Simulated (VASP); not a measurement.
# Cs8Sn7GeI23 (a cell with a defect) in VASP: single point with PBEsol

Aim: the single point of Cs8Sn7GeI23 (a cell with a defect) with PBEsol.

Program: VASP 6.6.1. These are calculated values, not measurements. Logs are shortened: lines on timing, memory, paths and dates and some standing lists are left out, and cuts for length are marked.

## 1. The cell of the first run

The cell holds a defect, 39 atoms: a = 12.314 Å, b = 12.314 Å, c = 12.314 Å, α = 90.00°, β = 90.00°, γ = 90.00°.

## 2. Single point, PBEsol

File INCAR:

```
SYSTEM = Cs8Sn7GeI23
  PREC = Accurate
  ENCUT = 410
  EDIFF = 1E-6
  ISMEAR = -1
  SIGMA = 0.05
  LREAL = Auto
  LASPH = .True.
  NELM = 120
  ALGO = Normal
  ISIF = 2
  LWAVE = .False.
  LCHARG = .False.
  GGA = PS
  NELECT = 344.0
  ISYM = 0
  NBANDS = 198
  GGA_COMPAT = .False.
```

File KPOINTS:

```
Automatic mesh
0
Gamma
  1 1 1
  0.25 0.25 0.25
```

File POSCAR:

```
Cs8Sn7GeI23
1.0
   12.3144620000      0.0000000000      0.0000000000
    0.0000000000     12.3144620000      0.0000000000
    0.0000000000      0.0000000000     12.3144620000
Cs Ge Sn I
8 1 7 23
Direct
    0.9818530000      0.0160510000      0.0024660000
    0.9997820000      0.0174510000      0.4993280000
    0.9973720000      0.4832140000      0.9981790000
    0.9782740000      0.4732280000      0.4914970000
    0.5264460000      0.0311900000      0.0009820000
    0.5053050000      0.0137920000      0.4985390000
    0.5133700000      0.4716330000      0.0017770000
    0.5154020000      0.4859700000      0.4980860000
    0.2568520000      0.2629240000      0.2436270000
    0.2528000000      0.2538970000      0.7450450000
    0.2510300000      0.7563550000      0.2713670000
    0.2525320000      0.7506530000      0.7318120000
    0.7561520000      0.2512410000      0.2501760000
    0.7529730000      0.2512070000      0.7489340000
    0.7554730000      0.7513080000      0.2490170000
    0.7551160000      0.7509450000      0.7510560000
    0.2541650000      0.2346910000      0.0117950000
    0.2524540000      0.2707200000      0.4987820000
    0.1800370000      0.7266390000      0.5014990000
    0.7550650000      0.2543880000      0.9999040000
    0.7490870000      0.2461280000      0.4996130000
    0.7028120000      0.7492150000      0.9999470000
    0.7936570000      0.7529240000      0.4989800000
    0.0052000000      0.2481660000      0.2516380000
    0.0025160000      0.2514700000      0.7502360000
    0.0005330000      0.7491420000      0.2043260000
    0.0000620000      0.7539200000      0.7983570000
    0.4934350000      0.2487520000      0.2497530000
    0.5026320000      0.2513740000      0.7521090000
    0.4955680000      0.7481390000      0.2956820000
    0.4963420000      0.7485740000      0.6983060000
    0.2486220000      0.9957560000      0.2716850000
    0.2511610000      0.0006390000      0.7309480000
    0.2508150000      0.4900330000      0.2272250000
    0.2550530000      0.5041220000      0.7796120000
    0.7488930000      0.0010510000      0.2458170000
    0.7492950000      0.0011980000      0.7532880000
    0.7488140000      0.5001450000      0.2517770000
    0.7522100000      0.5005910000      0.7468540000
```

Potentials or basis: VASP PAW PBE potentials, release 64 (Cs_sv, Ge_d, Sn_d, I).

On the command line:

```bash
$ cat potpaw_PBE.64/Cs_sv/POTCAR potpaw_PBE.64/Ge_d/POTCAR potpaw_PBE.64/Sn_d/POTCAR potpaw_PBE.64/I/POTCAR > POTCAR
$ mpirun -np 1 vasp_std > vasp.out
```

OUTCAR:

```text
SYSTEM = Cs8Sn7GeI23
   PREC = Accurate
   ENCUT = 410
   EDIFF = 1E-6
   ISMEAR = -1
   LREAL = Auto
   LASPH = .True.
   NELM = 120
   ISIF = 2
   GGA = PS
   NELECT = 344.0
   ISYM = 0

 ion  position               nearest neighbor table
   1  0.982  0.016  0.002-
   2  1.000  0.017  0.499-
   3  0.997  0.483  0.998-
   4  0.978  0.473  0.491-
   5  0.526  0.031  0.001-
   6  0.505  0.014  0.499-
   7  0.513  0.472  0.002-
   8  0.515  0.486  0.498-
   9  0.257  0.263  0.244-  34 2.80  17 2.88  28 2.92  24 3.11  18 3.14
  10  0.253  0.254  0.745-  18 3.04  29 3.08  25 3.08  35 3.11  33 3.12  17 3.29
  11  0.251  0.756  0.271-  32 2.95  19 2.99  30 3.03  26 3.19  34 3.32
  12  0.253  0.751  0.732-  19 2.99  31 3.03  33 3.08  35 3.09  27 3.22
  13  0.756  0.251  0.250-  38 3.07  24 3.07  21 3.07  20 3.08  36 3.08  28 3.24
  14  0.753  0.251  0.749-  39 3.07  21 3.07  25 3.07  37 3.08  29 3.08  20 3.09
  15  0.755  0.751  0.249-  26 3.07  36 3.08  38 3.09  23 3.11  22 3.14  30 3.25
  16  0.755  0.751  0.751-  27 3.07  37 3.08  39 3.08  22 3.13  23 3.14  31 3.25
  17  0.254  0.235  0.012-   9 2.88  10 3.29
  18  0.252  0.271  0.499-  10 3.04   9 3.14
  19  0.180  0.727  0.501-  12 2.99  11 2.99
  20  0.755  0.254  1.000-  13 3.08  14 3.09
  21  0.749  0.246  0.500-  14 3.07  13 3.07
  22  0.703  0.749  1.000-  16 3.13  15 3.14
  23  0.794  0.753  0.499-  15 3.11  16 3.14
  24  0.005  0.248  0.252-  13 3.07   9 3.11
  25  0.003  0.251  0.750-  14 3.07  10 3.08
  26  0.001  0.749  0.204-  15 3.07  11 3.19
  27  0.000  0.754  0.798-  16 3.07  12 3.22
  28  0.493  0.249  0.250-   9 2.92  13 3.24
  29  0.503  0.251  0.752-  10 3.08  14 3.08
  30  0.496  0.748  0.296-  11 3.03  15 3.25
  31  0.496  0.749  0.698-  12 3.03  16 3.25
  32  0.249  0.996  0.272-  11 2.95
  33  0.251  0.001  0.731-  12 3.08  10 3.12
  34  0.251  0.490  0.227-   9 2.80  11 3.32
  35  0.255  0.504  0.780-  12 3.09  10 3.11
  36  0.749  0.001  0.246-  15 3.08  13 3.08
  37  0.749  0.001  0.753-  14 3.08  16 3.08
  38  0.749  0.500  0.252-  13 3.07  15 3.09
  39  0.752  0.501  0.747-  14 3.07  16 3.08

IMPORTANT INFORMATION: All symmetrisations will be switched off!
NOSYMM: (Re-)initialisation of all symmetry stuff for point group C_1.

----------------------------------------------------------------------------------------

                                     Primitive cell

  volume of cell :    1867.4386

  direct lattice vectors                    reciprocal lattice vectors
    12.314462000  0.000000000  0.000000000     0.081205334  0.000000000  0.000000000
     0.000000000 12.314462000  0.000000000     0.000000000  0.081205334  0.000000000
     0.000000000  0.000000000 12.314462000     0.000000000  0.000000000  0.081205334

  length of vectors
    12.314462000 12.314462000 12.314462000     0.081205334  0.081205334  0.081205334

  position of ions in fractional coordinates (direct lattice)
     0.981853000  0.016051000  0.002466000
     0.999782000  0.017451000  0.499328000
     0.997372000  0.483214000  0.998179000
     0.978274000  0.473228000  0.491497000
     0.526446000  0.031190000  0.000982000
     0.505305000  0.013792000  0.498539000
[... 31 lines left out ...]
     0.748814000  0.500145000  0.251777000
     0.752210000  0.500591000  0.746854000

  ion indices of the primitive-cell ions
   primitive index   ion index
                 1           1
                 2           2
                 3           3
                 4           4
                 5           5
                 6           6
[... 31 lines left out ...]
                38          38
                39          39

----------------------------------------------------------------------------------------

 KPOINTS: Automatic mesh

Automatic generation of k-mesh.
 Grid dimensions read from file:
 generate k-points for:    1    1    1

 Generating k-lattice:

  Cartesian coordinates                     Fractional coordinates (reciprocal lattice)
     0.081205334  0.000000000  0.000000000     1.000000000  0.000000000  0.000000000
     0.000000000  0.081205334  0.000000000     0.000000000  1.000000000  0.000000000
     0.000000000  0.000000000  0.081205334     0.000000000  0.000000000  1.000000000

  Length of vectors
     0.081205334  0.081205334  0.081205334

  Shift w.r.t. Gamma in fractional coordinates (k-lattice)
     0.250000000  0.250000000  0.250000000

 Subroutine IBZKPT returns following result:
 ===========================================

 Found      4 irreducible k-points:

 Following reciprocal coordinates:
            Coordinates               Weight
  0.250000  0.250000  0.250000      2.000000
 -0.250000  0.250000  0.250000      2.000000
 -0.250000 -0.250000  0.250000      2.000000
  0.250000 -0.250000  0.250000      2.000000
   k-points           NKPTS =      4   k-points in BZ     NKDIM =      4   number of bands    NBANDS=    198
   number of dos      NEDOS =    301   number of ions     NIONS =     39
   total plane-waves  NPLWV = 592704
   dimension x,y,z NGX =    84 NGY =   84 NGZ =   84
   dimension x,y,z NGXF=   168 NGYF=  168 NGZF=  168
   ions per type =               8   1   7  23
   NGX,Y,Z   is equivalent  to a cutoff of  11.34, 11.34, 11.34 a.u.
   NGXF,Y,Z  is equivalent  to a cutoff of  22.68, 22.68, 22.68 a.u.
 SYSTEM =  Cs8Sn7GeI23
   PREC   = accura    normal or accurate (medium, high low for compatibility)
   ISTART =      0    job   : 0-new  1-cont  2-samecut
   ICHARG =      2    charge: 1-file 2-atom 10-const
   ISPIN  =      1    spin polarized calculation?
   LNONCOLLINEAR =      F non collinear calculations
   LSORBIT =      F    spin-orbit coupling
   LASPH  =      T    aspherical Exc in radial PAW
   ENCUT  =  410.0 eV  30.13 Ry    5.49 a.u.  20.33 20.33 20.33*2*pi/ulx,y,z
   NELM   =    120;   NELMIN=  2; NELMDL= -5     # of ELM steps
   EDIFF  = 0.1E-05   stopping-criterion for ELM
   LREAL  =      T    real-space projection
   EDIFFG = 0.1E-04   stopping-criterion for IOM
   NSW    =      0    number of steps for IOM
   IBRION =     -1    ionic relax: 0-MD 1-quasi-New 2-CG
   NFREE  =      0    steps in history (QN), initial steepest desc. (CG)
   ISIF   =      2    stress and relaxation
   ISYM   =      0    0-nonsym 1-usesym 2-fastsym
   POTIM  = 0.5000    time-step for ionic-motion
   TEBEG  =    0.0;   TEEND  =   0.0 temperature during run
   PSTRESS=    0.0 pullay stress
   NELECT =     344.0000    total number of electrons
   NUPDOWN=      -1.0000    fix difference up-down
   EMIN   =  10.00;   EMAX   =-10.00  energy-range for DOS
   EFERMI =   0.00;   METHOD = LEGACY
   ISMEAR =    -1;   SIGMA  =   0.05  broadening in eV -4-tet -1-fermi 0-gaus
   EFERMI_NEDOS =   21; number of points for ismear=-14 and -15
   IALGO  =     38    algorithm
   IMIX   =      4    mixing-type and parameters
     AMIX     =   0.40;   BMIX     =  1.00
     AMIX_MAG =   1.60;   BMIX_MAG =  1.00
  volume/ion in A,a.u.               =      47.88       323.13
  Fermi-wavevector in a.u.,A,eV,Ry     =   0.931491  1.760264 11.805453  0.867676
  Thomas-Fermi vector in A             =   2.057990
   LORBIT       =      0    0 simple, 1 ext, 2 COOP (PROOUT), +10 PAW based schemes
   GGA     = PS    functional components
   LHFCALC =     F    Hartree Fock is set to
   AEXX    =    0.0000 exact exchange contribution
   IVDW    =     0    specifies the selected vdW correction
   LEPSILON=     F    determine dielectric tensor
   LRPA    =     F    only Hartree local field effects (RPA)
 non-spin polarized calculation
  energy-cutoff  :      410.00
  volume of cell :     1867.44
 maximum number of plane-waves:     35255
 NGX is ok and might be reduce to    84

 number of electron     343.9999967 magnetization

 Free energy of the ion-electron system (eV)
  ---------------------------------------------------
  ext. energy  EPLUGINS =         0.00000000
  ---------------------------------------------------
  free energy    TOTEN  =      -120.71982336 eV

  energy without entropy =     -120.71982331  energy(sigma->0) =     -120.71982333

 E-fermi :   2.4138     XC(G=0):  -7.6080

 val. band max:        1.5113926678   @ k =   0.2500  -0.2500   0.2500
 cond. band min:       3.3267764802   @ k =  -0.2500  -0.2500   0.2500
 fundamental gap:      1.8153838124
 Fermi energy:         2.4137815331

 k-point     1 :       0.2500    0.2500    0.2500
  band No.  band energies     occupation
      1     -22.7854      2.00000
      2     -22.7796      2.00000
      3     -22.7770      2.00000
      4     -22.7735      2.00000
      5     -22.7698      2.00000
      6     -19.5877      2.00000
[... 176 lines left out ...]
    183       4.2617      0.00000
    184       4.2946      0.00000

 k-point     2 :      -0.2500    0.2500    0.2500
  band No.  band energies     occupation
      1     -22.7854      2.00000
      2     -22.7796      2.00000
      3     -22.7770      2.00000
      4     -22.7735      2.00000
      5     -22.7698      2.00000
      6     -19.5877      2.00000
[... 176 lines left out ...]
    183       4.2399      0.00000
    184       4.2935      0.00000

 k-point     3 :      -0.2500   -0.2500    0.2500
  band No.  band energies     occupation
      1     -22.7854      2.00000
      2     -22.7796      2.00000
      3     -22.7770      2.00000
      4     -22.7735      2.00000
      5     -22.7698      2.00000
      6     -19.5877      2.00000
[... 176 lines left out ...]
    183       4.2548      0.00000
    184       4.2933      0.00000

 k-point     4 :       0.2500   -0.2500    0.2500
  band No.  band energies     occupation
      1     -22.7854      2.00000
      2     -22.7796      2.00000
      3     -22.7770      2.00000
      4     -22.7735      2.00000
      5     -22.7698      2.00000
      6     -19.5877      2.00000
[... 176 lines left out ...]
    183       4.2547      0.00000
    184       4.2888      0.00000
 [bands above 184 left out]

------------------------ aborting loop because EDIFF is reached ----------------------------------------

  FORCE on cell =-STRESS in cart. coord.  units (eV):
  Direction    XX          YY          ZZ          XY          YZ          ZX
  --------------------------------------------------------------------------------------
  -------------------------------------------------------------------------------------
  Total      -15.4712865    -12.1687977    -15.6211047      0.1037074      0.0961444      0.0430546
  in kB      -13.2736598    -10.4402747    -13.4021970      0.0889763      0.0824875      0.0369389
  external PRESSURE =     -12.3720438 kB  Pullay stress =       0.0000000 kB

 VOLUME and BASIS-vectors are now :
 -----------------------------------------------------------------------------
  energy-cutoff  :      410.00
  volume of cell :     1867.44
      direct lattice vectors                 reciprocal lattice vectors
    12.314462000  0.000000000  0.000000000     0.081205334  0.000000000  0.000000000
     0.000000000 12.314462000  0.000000000     0.000000000  0.081205334  0.000000000
     0.000000000  0.000000000 12.314462000     0.000000000  0.000000000  0.081205334

 POSITION                                       TOTAL-FORCE (eV/Angst)
 -----------------------------------------------------------------------------------
     12.09099      0.19766      0.03037         0.002288     -0.005067     -0.001604
     12.31178      0.21490      6.14896        -0.001160     -0.001412      0.002195
     12.28210      5.95052     12.29204         0.001196      0.004751     -0.000989
     12.04692      5.82755      6.05252         0.006446      0.007343      0.009350
      6.48290      0.38409      0.01209        -0.005688     -0.000313      0.001334
      6.22256      0.16984      6.13924        -0.001133     -0.001082      0.001257
[... 31 lines left out ...]
      9.22124      6.15902      3.10050         0.009021     -0.005111     -0.006690
      9.26306      6.16451      9.19711        -0.006483     -0.000574      0.007066
 -----------------------------------------------------------------------------------
    total drift:                               -0.042235      0.001801     -0.029028

  FREE ENERGIE OF THE ION-ELECTRON SYSTEM (eV)
  ---------------------------------------------------
  free  energy   TOTEN  =      -120.7198233563 eV

  energy  without entropy=     -120.7198233134  energy(sigma->0) =     -120.71982333
```

Wall time 34 min (1 thread of Oxide Virtual Turin-like, shared host); peak memory 1.5 GiB.

Results:

| Quantity | Value |
| --- | --- |
| Free energy | -120.7198 eV |
| Largest force | 0.039 eV/Å |

Forces in eV/Å, atoms in the order of the input:
```
Cs   0.002 -0.005 -0.002
Cs  -0.001 -0.001  0.002
Cs   0.001  0.005 -0.001
Cs   0.006  0.007  0.009
Cs  -0.006  0.000  0.001
Cs  -0.001 -0.001  0.001
Cs  -0.002  0.003  0.001
Cs  -0.002  0.005  0.005
Ge   0.000 -0.032 -0.021
Sn   0.005  0.009  0.010
Sn   0.001  0.001 -0.008
Sn  -0.016  0.002  0.000
Sn  -0.009 -0.005 -0.003
Sn   0.005 -0.003 -0.003
Sn  -0.027 -0.002  0.012
Sn   0.000  0.005 -0.010
I   -0.013 -0.023 -0.018
I   -0.004  0.003 -0.002
I    0.006  0.002 -0.002
I    0.004  0.003  0.003
I    0.000 -0.002 -0.003
I   -0.005  0.009 -0.020
I    0.001 -0.001  0.018
I    0.004  0.004 -0.003
I   -0.006 -0.008  0.000
I   -0.013  0.000 -0.010
I    0.013 -0.010 -0.005
I    0.000  0.016  0.011
I   -0.005 -0.003 -0.002
I    0.022 -0.001  0.007
I    0.003  0.002  0.005
I    0.004  0.038  0.004
I    0.006  0.001  0.011
I    0.012 -0.013  0.021
I   -0.001  0.003 -0.011
I    0.007  0.000  0.005
I    0.006 -0.003 -0.004
I    0.009 -0.005 -0.007
I   -0.006 -0.001  0.007
```

Levels at points of the mesh, in eV from the Fermi level:
| k point | band 168 | band 169 | band 170 | band 171 | band 172 | band 173 | band 174 | band 175 | band 176 | band 177 |
| --- | --- | --- | --- | --- | --- | --- | --- | --- | --- | --- |
| (0.25, 0.25, 0.25) | -1.45 | -1.29 | -1.24 | -1.16 | -0.93 | 0.92 | 1.27 | 1.33 | 1.45 | 1.51 |

Caveat: the cell carries a net charge on a neutralising background, which shifts energy and pressure; the cell is charged against a uniform background, so pressure and absolute levels hang on convention; the PAW data sets were made with another functional, which shifts forces and pressure a little; spin-orbit coupling is left out, which moves the levels of the heavy elements.
